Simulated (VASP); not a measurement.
# AlGa3As4 (Amm2) in VASP: further runs

AlGa3As4 is run at these levels: PBEsol; tasks: single point.

All numbers are computed with VASP 6.6.1; they aren't measurements. Logs are shortened: lines on timing, memory, paths and dates and some standing lists are left out, and cuts for length are marked.

## (1) The cell of the first run

It takes space group Amm2 (No. 38, orthorhombic). Conventional cell: a = 4.005 Å, b = 8.008 Å, c = 11.323 Å, α = 90.00°, β = 90.00°, γ = 90.00°. Al (site symmetry mm2) has 4 As at 2.45 Å within 3.2 Å. Within 3.2 Å of Ga (site symmetry m) lie 4 As at 2.45 Å. Within 3.2 Å of Ga (site symmetry mm2) lie 4 As at 2.45 Å. As (site symmetry m) has 3 Ga at 2.45 Å and 1 Al at 2.45 Å within 3.2 Å. As (site symmetry mm2) has 4 Ga at 2.45 Å within 3.2 Å. Within 3.2 Å of As (site symmetry mm2) lie 2 Al at 2.45 Å and 2 Ga at 2.45 Å.

## (2) Single point, PBEsol

Contents of INCAR:

```
SYSTEM = AlGa3As4
PREC = Accurate
ENCUT = 520
EDIFF = 1E-6
ISMEAR = 0
SIGMA = 0.02
LREAL = Auto
LASPH = .TRUE.
NELM = 60
ALGO = Normal
ISIF = 2
LWAVE = .FALSE.
LCHARG = .FALSE.
GGA = PS
NBANDS = 76
```

Contents of KPOINTS:

```
Automatic mesh
0
G
  2 2 2
  0 0 0
```

Contents of POSCAR:

```
AlGa3As4
1.0
   -5.6636482645      5.6636482645      0.0000000000
   -5.6631988562      0.0004494083      5.6616378691
   -0.0004494083      5.6631988562      5.6616378691
Al Ga As
2 6 8
Direct
    0.0003246791     -0.0003246791     -0.0003246791
    0.5003246791     -0.0003246791     -0.0003246791
   -0.0000028757      0.5003214466     -0.0003156953
   -0.0000028757     -0.0003156953      0.5003214466
    0.4999971243      0.5003214466     -0.0003156953
    0.4999971243     -0.0003156953      0.5003214466
   -0.0002193114      0.5002193114      0.5002193114
    0.4997806886      0.5002193114      0.5002193114
    0.8750006819      0.8751293933      0.3748692429
    0.3750006819      0.8751293933      0.3748692429
    0.8749701443      0.3750298557      0.3750298557
    0.8749288755      0.8750711245      0.8750711245
    0.3749701443      0.3750298557      0.3750298557
    0.3749288755      0.8750711245      0.8750711245
    0.8750006819      0.3748692429      0.8751293933
    0.3750006819      0.3748692429      0.8751293933
```

Potentials or basis: VASP PAW PBE potentials, release 64 (Al, Ga_d, As).

On the command line:

```sh
> cat potpaw_PBE.64/Al/POTCAR potpaw_PBE.64/Ga_d/POTCAR potpaw_PBE.64/As/POTCAR > POTCAR
> mpirun -np 1 vasp_std > vasp.out
```

OUTCAR:

```text
SYSTEM = AlGa3As4
   PREC = Accurate
   ENCUT = 520
   EDIFF = 1E-6
   ISMEAR = 0
   LREAL = Auto
   LASPH = .TRUE.
   NELM = 60
   ISIF = 2
   GGA = PS

 ion  position               nearest neighbor table
   1  0.000  1.000  1.000-  12 2.45  14 2.45   9 2.45  15 2.45
   2  0.500  1.000  1.000-  12 2.45  14 2.45  10 2.45  16 2.45
   3  1.000  0.500  1.000-  12 2.45  15 2.45  16 2.45  11 2.45
   4  1.000  1.000  0.500-  12 2.45   9 2.45  10 2.45  11 2.45
   5  0.500  0.500  1.000-  14 2.45  16 2.45  15 2.45  13 2.45
   6  0.500  1.000  0.500-  14 2.45  10 2.45   9 2.45  13 2.45
[... 8 lines left out ...]
  15  0.875  0.375  0.875-   7 2.45   3 2.45   5 2.45   1 2.45
  16  0.375  0.375  0.875-   8 2.45   5 2.45   3 2.45   2 2.45

  LATTYP: Found a body centered orthorhombic cell.
 ALAT       =     8.0083370695
 B/A-ratio  =     1.0001587244
 C/A-ratio  =     1.4139359570

  Lattice vectors:

 A1 = (   0.0004494083,  -5.6631988562,  -5.6616378691)
 A2 = (  -0.0004494083,   5.6631988562,  -5.6616378691)
 A3 = (   5.6631988562,  -0.0004494083,   5.6616378691)

Analysis of symmetry for initial positions (statically):
=====================================================================
 Subroutine PRICEL returns following result:

  LATTYP: Found a base centered orthorhombic cell.
 ALAT       =     8.0083370695
 B/A-ratio  =     1.4139359570
 C/A-ratio  =     0.5000793622

  Lattice vectors:

 A1 = (  -2.8313747240,  -2.8313747240,  -5.6616378691)
 A2 = (  -2.8313747240,  -2.8313747240,   5.6616378691)
 A3 = (  -2.8318241323,   2.8318241323,   0.0000000000)

   2 primitive cells build up your supercell.

 Routine SETGRP: Setting up the symmetry group for a
 body centered orthorhombic supercell.

 Subroutine GETGRP returns: Found  4 space group operations
 (whereof  4 operations were pure point group operations)
 out of a pool of  8 trial point group operations.

The static configuration has the point symmetry C_2v.

Analysis of symmetry for dynamics (positions and initial velocities):
=====================================================================
 Subroutine PRICEL returns following result:

  LATTYP: Found a base centered orthorhombic cell.
 ALAT       =     8.0083370695
 B/A-ratio  =     1.4139359570
 C/A-ratio  =     0.5000793622

  Lattice vectors:

 A1 = (  -2.8313747240,  -2.8313747240,  -5.6616378691)
 A2 = (  -2.8313747240,  -2.8313747240,   5.6616378691)
 A3 = (  -2.8318241323,   2.8318241323,   0.0000000000)

   2 primitive cells build up your supercell.

 Routine SETGRP: Setting up the symmetry group for a
 body centered orthorhombic supercell.

 Subroutine GETGRP returns: Found  4 space group operations
 (whereof  4 operations were pure point group operations)
 out of a pool of  8 trial point group operations.

The dynamic configuration has the point symmetry C_2v.

 Subroutine INISYM returns: Found  4 space group operations
 (whereof  4 operations are pure point group operations),
 and found     2 'primitive' translations

----------------------------------------------------------------------------------------

                                     Primitive cell

  volume of cell :     181.5790

  direct lattice vectors                    reciprocal lattice vectors
    -2.831374724 -2.831374724 -5.661637869    -0.088296331 -0.088296331 -0.088313667
    -2.831374724 -2.831374724  5.661637869    -0.088296331 -0.088296331  0.088313667
    -2.831824132  2.831824132  0.000000000    -0.176564637  0.176564637  0.000000000

  length of vectors
     6.934515774  6.934515774  4.004804094     0.152943741  0.152943741  0.249700104

  position of ions in fractional coordinates (direct lattice)
     0.000324679  0.999675321  1.000000000
     0.000315695  0.500321447  0.500000000
     0.499678553  0.999684305  0.500000000
     0.499780689  0.500219311  1.000000000
     0.625130757  0.875129393  1.000000000
     0.624970144  0.375029856  0.500000000
     0.124928875  0.875071125  0.500000000
     0.124870607  0.374869243  1.000000000

  ion indices of the primitive-cell ions
   primitive index   ion index
                 1           1
                 2           3
                 3           4
                 4           7
                 5           9
                 6          11
                 7          12
                 8          15

----------------------------------------------------------------------------------------

 KPOINTS: Automatic mesh

Automatic generation of k-mesh.
 Grid dimensions read from file:
 generate k-points for:    2    2    2

 Generating k-lattice:

  Cartesian coordinates                     Fractional coordinates (reciprocal lattice)
    -0.044141159  0.044141159 -0.044156833     0.500000000  0.000000000  0.000000000
    -0.044148166 -0.044148166  0.044156833     0.000000000  0.500000000  0.000000000
     0.044148166  0.044148166  0.044156833     0.000000000  0.000000000  0.500000000

  Length of vectors
     0.076463781  0.076471870  0.076471870

  Shift w.r.t. Gamma in fractional coordinates (k-lattice)
     0.000000000  0.000000000  0.000000000

 Subroutine IBZKPT returns following result:
 ===========================================

 Found      5 irreducible k-points:

 Following reciprocal coordinates:
            Coordinates               Weight
  0.000000  0.000000  0.000000      1.000000
  0.500000  0.000000  0.000000      2.000000
  0.000000  0.500000  0.000000      2.000000
  0.500000  0.500000  0.000000      2.000000
  0.000000  0.500000  0.500000      1.000000
   k-points           NKPTS =      5   k-points in BZ     NKDIM =      5   number of bands    NBANDS=     76
   number of dos      NEDOS =    301   number of ions     NIONS =     16
   total plane-waves  NPLWV = 216000
   dimension x,y,z NGX =    60 NGY =   60 NGZ =   60
   dimension x,y,z NGXF=   120 NGYF=  120 NGZF=  120
   ions per type =               2   6   8
   NGX,Y,Z   is equivalent  to a cutoff of  12.45, 12.46, 12.46 a.u.
   NGXF,Y,Z  is equivalent  to a cutoff of  24.91, 24.91, 24.91 a.u.
 SYSTEM =  AlGa3As4
   PREC   = accura    normal or accurate (medium, high low for compatibility)
   ISTART =      0    job   : 0-new  1-cont  2-samecut
   ICHARG =      2    charge: 1-file 2-atom 10-const
   ISPIN  =      1    spin polarized calculation?
   LNONCOLLINEAR =      F non collinear calculations
   LSORBIT =      F    spin-orbit coupling
   LASPH  =      T    aspherical Exc in radial PAW
   ENCUT  =  520.0 eV  38.22 Ry    6.18 a.u.  14.89 14.89 14.89*2*pi/ulx,y,z
   NELM   =     60;   NELMIN=  2; NELMDL= -5     # of ELM steps
   EDIFF  = 0.1E-05   stopping-criterion for ELM
   LREAL  =      T    real-space projection
   EDIFFG = 0.1E-04   stopping-criterion for IOM
   NSW    =      0    number of steps for IOM
   IBRION =     -1    ionic relax: 0-MD 1-quasi-New 2-CG
   NFREE  =      0    steps in history (QN), initial steepest desc. (CG)
   ISIF   =      2    stress and relaxation
   ISYM   =      2    0-nonsym 1-usesym 2-fastsym
   POTIM  = 0.5000    time-step for ionic-motion
   TEBEG  =    0.0;   TEEND  =   0.0 temperature during run
   PSTRESS=    0.0 pullay stress
   NELECT =     124.0000    total number of electrons
   NUPDOWN=      -1.0000    fix difference up-down
   EMIN   =  10.00;   EMAX   =-10.00  energy-range for DOS
   EFERMI =   0.00;   METHOD = LEGACY
   ISMEAR =     0;   SIGMA  =   0.02  broadening in eV -4-tet -1-fermi 0-gaus
   EFERMI_NEDOS =   21; number of points for ismear=-14 and -15
   IALGO  =     38    algorithm
   IMIX   =      4    mixing-type and parameters
     AMIX     =   0.40;   BMIX     =  1.00
     AMIX_MAG =   1.60;   BMIX_MAG =  1.00
  volume/ion in A,a.u.               =      22.70       153.17
  Fermi-wavevector in a.u.,A,eV,Ry     =   1.144239  2.162299 17.813882  1.309283
  Thomas-Fermi vector in A             =   2.280932
   LORBIT       =      0    0 simple, 1 ext, 2 COOP (PROOUT), +10 PAW based schemes
   GGA     = PS    functional components
   LHFCALC =     F    Hartree Fock is set to
   AEXX    =    0.0000 exact exchange contribution
   IVDW    =     0    specifies the selected vdW correction
   LEPSILON=     F    determine dielectric tensor
   LRPA    =     F    only Hartree local field effects (RPA)
 non-spin polarized calculation
 Gauss-broadening in eV      SIGMA  =   0.02
  energy-cutoff  :      520.00
  volume of cell :      363.16
 maximum number of plane-waves:      9841
 NGX is ok and might be reduce to    60
   NGX = 29   NGY = 29   NGZ = 29

 number of electron     123.9999950 magnetization

 Free energy of the ion-electron system (eV)
  ---------------------------------------------------
  ext. energy  EPLUGINS =         0.00000000
  ---------------------------------------------------
  free energy    TOTEN  =       -73.30046772 eV

  energy without entropy =      -73.30046772  energy(sigma->0) =      -73.30046772

 E-fermi :   3.9291     XC(G=0):  -9.5902

 val. band max:        3.8193532856   @ k =   0.0000   0.0000   0.0000
 cond. band min:       4.4592435938   @ k =   0.0000   0.0000   0.0000
 fundamental gap:      0.6398903083
 Fermi energy:         3.9290975542

 k-point     1 :       0.0000    0.0000    0.0000
  band No.  band energies     occupation
      1     -11.0016      2.00000
      2     -10.9994      2.00000
      3     -10.9823      2.00000
      4     -10.9674      2.00000
      5     -10.9601      2.00000
      6     -10.9532      2.00000
[... 66 lines left out ...]
     73       5.9670      0.00000
     74       7.6092      0.00000

 k-point     2 :       0.5000    0.0000    0.0000
  band No.  band energies     occupation
      1     -10.9915      2.00000
      2     -10.9915      2.00000
      3     -10.9639      2.00000
      4     -10.9639      2.00000
      5     -10.9613      2.00000
      6     -10.9613      2.00000
[... 66 lines left out ...]
     73       8.4144      0.00000
     74       8.4366      0.00000

 k-point     3 :       0.0000    0.5000    0.0000
  band No.  band energies     occupation
      1     -10.9934      2.00000
      2     -10.9893      2.00000
      3     -10.9819      2.00000
      4     -10.9612      2.00000
      5     -10.9599      2.00000
      6     -10.9477      2.00000
[... 66 lines left out ...]
     73       8.4225      0.00000
     74       8.4545      0.00000

 k-point     4 :       0.5000    0.5000    0.0000
  band No.  band energies     occupation
      1     -10.9885      2.00000
      2     -10.9885      2.00000
      3     -10.9660      2.00000
      4     -10.9660      2.00000
      5     -10.9548      2.00000
      6     -10.9548      2.00000
[... 66 lines left out ...]
     73       8.6804      0.00000
     74       8.6804      0.00000

 k-point     5 :       0.0000    0.5000    0.5000
  band No.  band energies     occupation
      1     -10.9921      2.00000
      2     -10.9772      2.00000
      3     -10.9736      2.00000
      4     -10.9714      2.00000
      5     -10.9636      2.00000
      6     -10.9502      2.00000
[... 66 lines left out ...]
     73       8.4894      0.00000
     74       8.8090      0.00000
 [bands above 74 left out]

------------------------ aborting loop because EDIFF is reached ----------------------------------------

  FORCE on cell =-STRESS in cart. coord.  units (eV):
  Direction    XX          YY          ZZ          XY          YZ          ZX
  --------------------------------------------------------------------------------------
  -------------------------------------------------------------------------------------
  Total        1.1461884      1.1461884      1.1354827      0.0392741      0.0000000      0.0000000
  in kB        5.0567431      5.0567431      5.0095119      0.1732690      0.0000000      0.0000000
  external PRESSURE =       5.0409994 kB  Pullay stress =       0.0000000 kB

 VOLUME and BASIS-vectors are now :
 -----------------------------------------------------------------------------
  energy-cutoff  :      520.00
  volume of cell :      363.16
      direct lattice vectors                 reciprocal lattice vectors
    -5.663648264  5.663648264  0.000000000    -0.088282319  0.088282319 -0.088313667
    -5.663198856  0.000449408  5.661637869    -0.088296331 -0.088296331  0.088313667
    -0.000449408  5.663198856  5.661637869     0.088296331  0.088296331  0.088313667

 POSITION                                       TOTAL-FORCE (eV/Angst)
 -----------------------------------------------------------------------------------
     -5.66365      5.66365     11.31960         0.000000     -0.000000     -0.002308
     -8.49547      8.49547     11.31960         0.000000     -0.000000     -0.002308
     -8.49750     11.32527      8.49249         0.001224      0.001224     -0.002590
    -11.32527      8.49750      8.49249        -0.001224     -0.001224     -0.002590
     -5.66568      8.49344      8.49249         0.001224      0.001224     -0.002590
     -8.49344      5.66568      8.49249        -0.001224     -0.001224     -0.002590
[... 8 lines left out ...]
     -7.07905      9.91190      7.07704         0.016377      0.016377     -0.014990
     -4.24722      7.08007      7.07704         0.016377      0.016377     -0.014990
 -----------------------------------------------------------------------------------
    total drift:                                0.000001     -0.000001      0.012491

  FREE ENERGIE OF THE ION-ELECTRON SYSTEM (eV)
  ---------------------------------------------------
  free  energy   TOTEN  =       -73.3004677191 eV

  energy  without entropy=      -73.3004677191  energy(sigma->0) =      -73.30046772
```

Run time: 4 min. Hardware: 1 thread of Intel Xeon Platinum 8259CL at 2.50GHz (Skylake/Cascade Lake), shared host; peak memory 0.51 GiB.

What came out:

```yaml
Free_energy: -73.3005 eV
Pressure: 0.5 GPa
Largest_force: 0.030 eV/Å
Band_gap_on_the_k_mesh: 0.64 eV
```

Forces in eV/Å, atoms in the order of the input:
```
Al   0.000  0.000 -0.002
Al   0.000  0.000 -0.002
Ga   0.001  0.001 -0.003
Ga  -0.001 -0.001 -0.003
Ga   0.001  0.001 -0.003
Ga  -0.001 -0.001 -0.003
Ga   0.000  0.000  0.002
Ga   0.000  0.000  0.002
As  -0.016 -0.016 -0.015
As  -0.016 -0.016 -0.015
As   0.000  0.000  0.005
As   0.000  0.000  0.030
As   0.000  0.000  0.005
As   0.000  0.000  0.030
As   0.016  0.016 -0.015
As   0.016  0.016 -0.015
```

Levels at points of the mesh, in eV from the valence-band top:
| k point | band 59 | band 60 | band 61 | band 62 | band 63 | band 64 | band 65 | band 66 |
| --- | --- | --- | --- | --- | --- | --- | --- | --- |
| (0.00, 0.00, 0.00) | -1.05 | -0.01 | -0.01 | 0.00 | 0.64 | 0.93 | 0.95 | 1.22 |
| (0.50, 0.00, 0.00) | -0.64 | -0.64 | -0.64 | -0.64 | 1.58 | 1.58 | 2.05 | 2.05 |
| (0.00, 0.50, 0.00) | -0.71 | -0.70 | -0.57 | -0.57 | 1.45 | 1.69 | 1.93 | 2.16 |
| (0.50, 0.50, 0.00) | -1.17 | -1.17 | -1.13 | -1.13 | 1.99 | 1.99 | 2.68 | 2.68 |
| (0.00, 0.50, 0.50) | -1.15 | -1.15 | -1.15 | -1.15 | 1.89 | 2.08 | 2.74 | 2.74 |

Caveat: the k points lie up to 0.48 Å⁻¹ apart; semilocal functionals underestimate gaps, and a narrow one can read as zero; the PAW data sets were made with another functional, which shifts forces and pressure a little.

## (3) Single point, PBEsol

Contents of INCAR:

```
PREC = Accurate
ENCUT = 520
EDIFF = 1E-6
ISMEAR = 0
SIGMA = 0.02
LREAL = Auto
LASPH = True
NELM = 60
ALGO = Normal
ISIF = 2
LWAVE = False
LCHARG = False
GGA = PS
NBANDS = 76
```

Contents of KPOINTS:

```
regular mesh
0
Gamma
  4 4 4
```

POSCAR is that of step 2.

Potentials or basis: VASP PAW PBE potentials, release 64 (Al, Ga_d, As).

On the command line:

```sh
> cat potpaw_PBE.64/Al/POTCAR potpaw_PBE.64/Ga_d/POTCAR potpaw_PBE.64/As/POTCAR > POTCAR
> mpirun -np 1 vasp_std > vasp.out
```

It took 25 min on 1 thread of Intel Xeon Platinum 8259CL at 2.50GHz (Skylake/Cascade Lake), shared host; peak memory 0.66 GiB.

Results (log left out):

- Free energy: -74.6146 eV
- Pressure: 0.2 GPa
- Largest force: 0.005 eV/Å
- Band gap on the k mesh: 0.66 eV

Forces in eV/Å, atoms in the order of the input:
```
Al   0.000  0.000 -0.001
Al   0.000  0.000 -0.001
Ga   0.003  0.003 -0.003
Ga  -0.003 -0.003 -0.003
Ga   0.003  0.003 -0.003
Ga  -0.003 -0.003 -0.003
Ga   0.000  0.000 -0.001
Ga   0.000  0.000 -0.001
As   0.000  0.000  0.004
As   0.000  0.000  0.004
As   0.000  0.000  0.001
As   0.000  0.000 -0.003
As   0.000  0.000  0.001
As   0.000  0.000 -0.003
As   0.000  0.000  0.004
As   0.000  0.000  0.004
```

Levels at points of the mesh, in eV from the valence-band top:
| k point | band 58 | band 59 | band 60 | band 61 | band 62 | band 63 | band 64 | band 65 | band 66 | band 67 |
| --- | --- | --- | --- | --- | --- | --- | --- | --- | --- | --- |
| (0.00, 0.00, 0.00) | -1.05 | -1.04 | -0.01 | -0.01 | 0.00 | 0.66 | 0.95 | 0.97 | 1.25 | 1.31 |
| (0.50, 0.00, 0.00) | -1.92 | -0.63 | -0.63 | -0.63 | -0.63 | 1.60 | 1.60 | 2.08 | 2.08 | 2.08 |
| (0.00, 0.50, 0.00) | -1.90 | -0.70 | -0.70 | -0.56 | -0.56 | 1.48 | 1.72 | 1.95 | 2.19 | 2.19 |
| (0.50, 0.50, 0.00) | -1.61 | -1.16 | -1.16 | -1.12 | -1.12 | 2.02 | 2.02 | 2.70 | 2.70 | 2.94 |
| (0.00, 0.50, 0.50) | -1.56 | -1.15 | -1.14 | -1.14 | -1.14 | 1.92 | 2.11 | 2.76 | 2.76 | 2.85 |

Caveat: semilocal functionals underestimate gaps, and a narrow one can read as zero; the PAW data sets were made with another functional, which shifts forces and pressure a little.
